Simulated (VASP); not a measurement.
# Lu (P4/mmm) in VASP: relaxation of cell and atoms with PBE

Aim: the relaxation of cell and atoms of Lu with PBE.

Program: VASP 6.6.1. These are calculated values, not measurements. Logs are shortened: lines on timing, memory, paths and dates and some standing lists are left out, and cuts for length are marked.

## (1) The cell of the first run

Symmetry: P4/mmm, No. 123, tetragonal system. The conventional cell has a = 2.864 Å, b = 2.864 Å, c = 2.573 Å, α = 90.00°, β = 90.00°, γ = 90.00°. Lu (site symmetry 4/mmm) has 6 Lu at 2.57 to 2.86 Å within 3.4 Å.

The cell was generated, and may not be a known phase.

## (2) Relaxation of cell and atoms, PBE

The input, INCAR:

```
SYSTEM = Lu
PREC = Accurate ; ENCUT = 600
EDIFF = 1E-7 ; ISMEAR = 0
SIGMA = 0.1 ; LREAL = .FALSE.
LASPH = .TRUE. ; NELM = 120
ALGO = Normal ; ISIF = 3
LWAVE = .FALSE. ; LCHARG = .FALSE.
GGA = PE ; IBRION = 2
NSW = 90 ; EDIFFG = -0.04
GGA_COMPAT = .FALSE. ; NELMIN = 4
```

The input, KPOINTS:

```
Automatic mesh
0
G
  6 6 6
  0 0 0
```

The input, POSCAR:

```
Lu
1.0
    2.8639722500      0.0000000000      0.0000000000
    0.0000000000      2.8639722500      0.0000000000
    0.0000000000      0.0000000000      2.5729750600
Lu
1
Direct
    0.5000000000      0.5000000000      0.5000000000
```

Potentials or basis: VASP PAW PBE potentials, release 64 (Lu).

Launch:

```sh
cat potpaw_PBE.64/Lu/POTCAR > POTCAR
mpirun -np 1 vasp_std > vasp.out
```

OUTCAR:

```text
SYSTEM = Lu
   PREC = Accurate
   ENCUT = 600
   EDIFF = 1E-7
   ISMEAR = 0
   LREAL = .FALSE.
   LASPH = .TRUE.
   NELM = 120
   ISIF = 3
   GGA = PE
   IBRION = 2
   NSW = 90
   EDIFFG = -0.04
   NELMIN = 4

 ion  position               nearest neighbor table
   1  0.500  0.500  0.500-

  LATTYP: Found a simple tetragonal cell.
 ALAT       =     2.8639722500
 C/A-ratio  =     0.8983938514

  Lattice vectors:

 A1 = (   2.8639722500,   0.0000000000,   0.0000000000)
 A2 = (   0.0000000000,   2.8639722500,   0.0000000000)
 A3 = (   0.0000000000,   0.0000000000,   2.5729750600)

Analysis of symmetry for initial positions (statically):
=====================================================================
 Subroutine PRICEL returns:
 Original cell was already a primitive cell.

 Routine SETGRP: Setting up the symmetry group for a
 simple tetragonal supercell.

 Subroutine GETGRP returns: Found 16 space group operations
 (whereof 16 operations were pure point group operations)
 out of a pool of 16 trial point group operations.

The static configuration has the point symmetry D_4h.

Analysis of symmetry for dynamics (positions and initial velocities):
=====================================================================
 Subroutine PRICEL returns:
 Original cell was already a primitive cell.

 Routine SETGRP: Setting up the symmetry group for a
 simple tetragonal supercell.

 Subroutine GETGRP returns: Found 16 space group operations
 (whereof 16 operations were pure point group operations)
 out of a pool of 16 trial point group operations.

The dynamic configuration has the point symmetry D_4h.

 Subroutine INISYM returns: Found 16 space group operations
 (whereof 16 operations are pure point group operations),
 and found     1 'primitive' translations

----------------------------------------------------------------------------------------

                                     Primitive cell

  volume of cell :      21.1044

  direct lattice vectors                    reciprocal lattice vectors
     2.863972250  0.000000000  0.000000000     0.349165394  0.000000000  0.000000000
     0.000000000  2.863972250  0.000000000     0.000000000  0.349165394  0.000000000
     0.000000000  0.000000000  2.572975060     0.000000000  0.000000000  0.388655147

  length of vectors
     2.863972250  2.863972250  2.572975060     0.349165394  0.349165394  0.388655147

  position of ions in fractional coordinates (direct lattice)
     0.500000000  0.500000000  0.500000000

  ion indices of the primitive-cell ions
   primitive index   ion index
                 1           1

----------------------------------------------------------------------------------------

 KPOINTS: Automatic mesh

Automatic generation of k-mesh.
 Grid dimensions read from file:
 generate k-points for:    6    6    6

 Generating k-lattice:

  Cartesian coordinates                     Fractional coordinates (reciprocal lattice)
     0.058194232  0.000000000  0.000000000     0.166666667  0.000000000  0.000000000
     0.000000000  0.058194232  0.000000000     0.000000000  0.166666667  0.000000000
     0.000000000  0.000000000  0.064775858     0.000000000  0.000000000  0.166666667

  Length of vectors
     0.058194232  0.058194232  0.064775858

  Shift w.r.t. Gamma in fractional coordinates (k-lattice)
     0.000000000  0.000000000  0.000000000

 Subroutine IBZKPT returns following result:
 ===========================================

 Found     40 irreducible k-points:

 Following reciprocal coordinates:
            Coordinates               Weight
  0.000000  0.000000  0.000000      1.000000
  0.166667  0.000000  0.000000      4.000000
  0.333333  0.000000  0.000000      4.000000
  0.500000  0.000000  0.000000      2.000000
  0.166667  0.166667  0.000000      4.000000
  0.333333  0.166667  0.000000      8.000000
[... 16 lines left out ...]
  0.333333  0.000000  0.333333      8.000000
  0.500000  0.000000  0.333333      4.000000
 [... further k-points ...]
   k-points           NKPTS =     40   k-points in BZ     NKDIM =     40   number of bands    NBANDS=     16
   number of dos      NEDOS =    301   number of ions     NIONS =      1
   total plane-waves  NPLWV =  13824
   dimension x,y,z NGX =    24 NGY =   24 NGZ =   24
   dimension x,y,z NGXF=    48 NGYF=   48 NGZF=   48
   ions per type =               1
   NGX,Y,Z   is equivalent  to a cutoff of  13.93, 13.93, 15.51 a.u.
   NGXF,Y,Z  is equivalent  to a cutoff of  27.86, 27.86, 31.01 a.u.
 SYSTEM =  Lu
   PREC   = accura    normal or accurate (medium, high low for compatibility)
   ISTART =      0    job   : 0-new  1-cont  2-samecut
   ICHARG =      2    charge: 1-file 2-atom 10-const
   ISPIN  =      1    spin polarized calculation?
   LNONCOLLINEAR =      F non collinear calculations
   LSORBIT =      F    spin-orbit coupling
   LASPH  =      T    aspherical Exc in radial PAW
   ENCUT  =  600.0 eV  44.10 Ry    6.64 a.u.   5.72  5.72  5.14*2*pi/ulx,y,z
   NELM   =    120;   NELMIN=  4; NELMDL= -5     # of ELM steps
   EDIFF  = 0.1E-06   stopping-criterion for ELM
   LREAL  =      F    real-space projection
   EDIFFG = -.4E-01   stopping-criterion for IOM
   NSW    =     90    number of steps for IOM
   IBRION =      2    ionic relax: 0-MD 1-quasi-New 2-CG
   NFREE  =      1    steps in history (QN), initial steepest desc. (CG)
   ISIF   =      3    stress and relaxation
   ISYM   =      2    0-nonsym 1-usesym 2-fastsym
   POTIM  = 0.5000    time-step for ionic-motion
   TEBEG  =    0.0;   TEEND  =   0.0 temperature during run
   PSTRESS=    0.0 pullay stress
   NELECT =      25.0000    total number of electrons
   NUPDOWN=      -1.0000    fix difference up-down
   EMIN   =  10.00;   EMAX   =-10.00  energy-range for DOS
   EFERMI =   0.00;   METHOD = LEGACY
   ISMEAR =     0;   SIGMA  =   0.10  broadening in eV -4-tet -1-fermi 0-gaus
   EFERMI_NEDOS =   21; number of points for ismear=-14 and -15
   IALGO  =     38    algorithm
   IMIX   =      4    mixing-type and parameters
     AMIX     =   0.40;   BMIX     =  1.00
     AMIX_MAG =   1.60;   BMIX_MAG =  1.00
  volume/ion in A,a.u.               =      21.10       142.42
  Fermi-wavevector in a.u.,A,eV,Ry     =   1.732196  3.273376 40.824335  3.000504
  Thomas-Fermi vector in A             =   2.806419
   LORBIT       =      0    0 simple, 1 ext, 2 COOP (PROOUT), +10 PAW based schemes
   GGA     = PE    functional components
   LHFCALC =     F    Hartree Fock is set to
   AEXX    =    0.0000 exact exchange contribution
   IVDW    =     0    specifies the selected vdW correction
   LEPSILON=     F    determine dielectric tensor
   LRPA    =     F    only Hartree local field effects (RPA)
 conjugate gradient relaxation of ions
 non-spin polarized calculation
 Gauss-broadening in eV      SIGMA  =   0.10
  energy-cutoff  :      600.00
  volume of cell :       21.10
 maximum number of plane-waves:       716
 NGX is ok and might be reduce to    24

--------------------------------------- Ionic step        1  -------------------------------------------

 number of electron      25.0000000 magnetization

 Free energy of the ion-electron system (eV)
  ---------------------------------------------------
  ext. energy  EPLUGINS =         0.00000000
  ---------------------------------------------------
  free energy    TOTEN  =        -2.87595776 eV

  energy without entropy =       -2.86903636  energy(sigma->0) =       -2.87249706

 E-fermi :   3.5339     XC(G=0): -12.2597

 val. band max:        3.5046044551   @ k =   0.5000   0.3333   0.3333
 cond. band min:       3.5762392711   @ k =   0.1667   0.1667   0.5000
 fundamental gap:      0.0716348161
 Fermi energy:         3.5339234540

 k-point     1 :       0.0000    0.0000    0.0000
  band No.  band energies     occupation
      1     -52.7065      2.00000
      2     -22.7241      2.00000
      3     -22.7241      2.00000
      4     -21.9246      2.00000
      5      -2.9326      2.00000
      6      -1.5650      2.00000
[... 8 lines left out ...]
     15      11.6647      0.00000
     16      13.3669      0.00000

 k-point     2 :       0.1667    0.0000    0.0000
  band No.  band energies     occupation
      1     -52.6798      2.00000
      2     -23.1237      2.00000
      3     -22.6898      2.00000
      4     -21.8955      2.00000
      5      -2.1272      2.00000
      6      -1.5976      2.00000
[... 976 lines left out ...]
 VOLUME and BASIS-vectors are now :
 -----------------------------------------------------------------------------
  energy-cutoff  :      600.00
  volume of cell :       32.38
      direct lattice vectors                 reciprocal lattice vectors
     3.182570091  0.000000000 -0.000000000     0.314211462  0.000000000  0.000000000
     0.000000000  3.182570091  0.000000000     0.000000000  0.314211462  0.000000000
    -0.000000000 -0.000000000  3.197002834     0.000000000  0.000000000  0.312792966

 POSITION                                       TOTAL-FORCE (eV/Angst)
 -----------------------------------------------------------------------------------
      1.59129      1.59129      1.59850         0.000000      0.000000      0.000000
 -----------------------------------------------------------------------------------
    total drift:                                0.000000     -0.000000     -0.000000

  FREE ENERGIE OF THE ION-ELECTRON SYSTEM (eV)
  ---------------------------------------------------
  free  energy   TOTEN  =        -3.6512842243 eV

  energy  without entropy=       -3.6349912827  energy(sigma->0) =       -3.64313775

--------------------------------------- Ionic step        4  -------------------------------------------

 number of electron      25.0000018 magnetization

 Free energy of the ion-electron system (eV)
  ---------------------------------------------------
  ext. energy  EPLUGINS =         0.00000000
  ---------------------------------------------------
  free energy    TOTEN  =        -3.65580976 eV

  energy without entropy =       -3.64296284  energy(sigma->0) =       -3.64938630

 E-fermi :   1.7136     XC(G=0):  -9.9510

 val. band max:        1.7083177382   @ k =   0.1667   0.0000   0.3333
 cond. band min:       1.7147729525   @ k =   0.1667   0.1667   0.0000
 fundamental gap:      0.0064552143
 Fermi energy:         1.7136250228

 k-point     1 :       0.0000    0.0000    0.0000
  band No.  band energies     occupation
      1     -55.0839      2.00000
      2     -25.5267      2.00000
      3     -25.4930      2.00000
      4     -25.4930      2.00000
      5      -3.9425      2.00000
      6      -3.7922      2.00000
[... 8 lines left out ...]
     15       7.5121      0.00000
     16       7.6205      0.00000

 k-point     2 :       0.1667    0.0000    0.0000
  band No.  band energies     occupation
      1     -55.0776      2.00000
      2     -25.6262      2.00000
      3     -25.5154      2.00000
      4     -25.4818      2.00000
      5      -3.7970      2.00000
      6      -3.7860      2.00000
[... 441 lines left out ...]
 VOLUME and BASIS-vectors are now :
 -----------------------------------------------------------------------------
  energy-cutoff  :      600.00
  volume of cell :       33.59
      direct lattice vectors                 reciprocal lattice vectors
     3.212371604  0.000000000 -0.000000000     0.311296488  0.000000000  0.000000000
     0.000000000  3.212371604  0.000000000     0.000000000  0.311296488  0.000000000
    -0.000000000 -0.000000000  3.255374139     0.000000000  0.000000000  0.307184353

 POSITION                                       TOTAL-FORCE (eV/Angst)
 -----------------------------------------------------------------------------------
      1.60619      1.60619      1.62769         0.000000      0.000000      0.000000
 -----------------------------------------------------------------------------------
    total drift:                                0.000000     -0.000000     -0.000000

  FREE ENERGIE OF THE ION-ELECTRON SYSTEM (eV)
  ---------------------------------------------------
  free  energy   TOTEN  =        -3.6558097633 eV

  energy  without entropy=       -3.6429628430  energy(sigma->0) =       -3.64938630

 reached required accuracy - stopping structural energy minimisation
```

Wall time 57 s (1 thread of Intel Xeon (Emerald Rapids), shared host); peak memory 0.16 GiB.

What came out:

```yaml
Free_energy: -3.6558 eV
Relaxed_volume: 33.59 Å³/atom
Relaxed_cell: a = 3.212 Å, b = 3.212 Å, c = 3.255 Å, α = 90.00°, β = 90.00°, γ = 90.00°
Space_group_after_relaxing_to_0.1_Å: Pm-3m (No. 221)
Energy_gained_by_relaxing: 779.9 meV/atom
Ionic_steps: 4
Pressure_after_relaxing: 0.1 GPa
Band_gap_on_the_k_mesh: zero (an odd number of electrons rules out a gap without spin polarisation)
```

The path:
```csv
step,energy change (eV),largest force (eV/Å),pressure (GPa),volume (Å³)
1,0.0000,0.0000,28.39,21.10
2,-0.7780,0.0000,-0.70,34.52
3,-0.7753,0.0000,1.04,32.38
4,-0.7799,0.0000,0.09,33.59
```

Final structure:
```yaml
crystal:
  lattice:
    - [3.21237, 0.00000, 0.00000]
    - [0.00000, 3.21237, 0.00000]
    - [0.00000, 0.00000, 3.25537]
  atoms:
    - { symbol: Lu, position: [0.50000, 0.50000, 0.50000] }
```

Levels at points of the mesh, in eV from the Fermi level:
| k point | band 11 | band 12 | band 13 | band 14 | band 15 | band 16 |
| --- | --- | --- | --- | --- | --- | --- |
| (0.00, 0.00, 0.00) | -5.47 | -5.45 | -0.42 | -0.42 | 5.80 | 5.91 |
| (0.50, 0.00, 0.00) | -5.43 | -2.72 | -0.45 | 0.36 | 3.00 | 3.17 |
| (0.50, 0.50, 0.00) | -5.43 | -1.74 | -0.18 | 3.15 | 3.15 | 3.62 |
| (0.00, 0.00, 0.50) | -5.43 | -2.83 | -0.54 | 0.28 | 3.23 | 3.23 |
| (0.50, 0.00, 0.50) | -5.43 | -1.72 | -0.31 | 3.04 | 3.04 | 3.73 |
| (0.50, 0.50, 0.50) | -5.45 | -0.48 | -0.37 | -0.37 | 6.02 | 7.18 |

Caveat: the k points lie up to 0.33 Å⁻¹ apart in the final cell, too coarse for converged energies and pressures of a metal; the volume moved by over 15 % at a fixed basis, so the end points are rough; spin-orbit coupling is left out, which moves the levels of the heavy elements.
